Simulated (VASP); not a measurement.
Here is a VASP 6.6.1 calculation.

Contents of INCAR:

```
ALGO = Normal
EDIFF = 1E-7
EDIFFG = -0.03
ENCUT = 450
GGA = PE
GGA_COMPAT = False
IBRION = 2
ISIF = 2
ISMEAR = 1
LASPH = True
LCHARG = False
LREAL = False
LWAVE = False
NELM = 120
NELMIN = 4
NSW = 100
PREC = Accurate
SIGMA = 0.0637
```

KPOINTS

```
k-points
0
Gamma
  8 8 8
```

The input POSCAR:

```
NaCl
1.0
    0.0000000000      2.9147380000      2.9147380000
    2.9147380000      0.0000000000      2.9147380000
    2.9147380000      2.9147380000      0.0000000000
Na Cl
1 1
Direct
    0.0000000000      0.0000000000      0.0000000000
    0.5000000000      0.5000000000      0.5000000000
```

Potentials or basis: VASP PAW PBE potentials, release 64 (Na_pv, Cl).

Command:

```bash
$ cat potpaw_PBE.64/Na_pv/POTCAR potpaw_PBE.64/Cl/POTCAR > POTCAR
$ mpirun -np 1 vasp_std > vasp.out
```

**Question.** Estimate the band gap on the k mesh.

**Answer.** 4.75 eV.

Final structure:
```
Na Cl
1.0
     0.00000    2.91474    2.91474
     2.91474    0.00000    2.91474
     2.91474    2.91474    0.00000
Na Cl
1 1
Cartesian
  0.0000 0.0000 0.0000
  2.9147 2.9147 2.9147
```

Caveat: the relaxation stopped at its first step, so nothing moved. A k mesh can miss the band edges.

Cost: the PBE relaxation behind this (2 atoms in its input) needed 14 s on one MPI rank of Intel Xeon 8481C. The host was shared with other jobs.
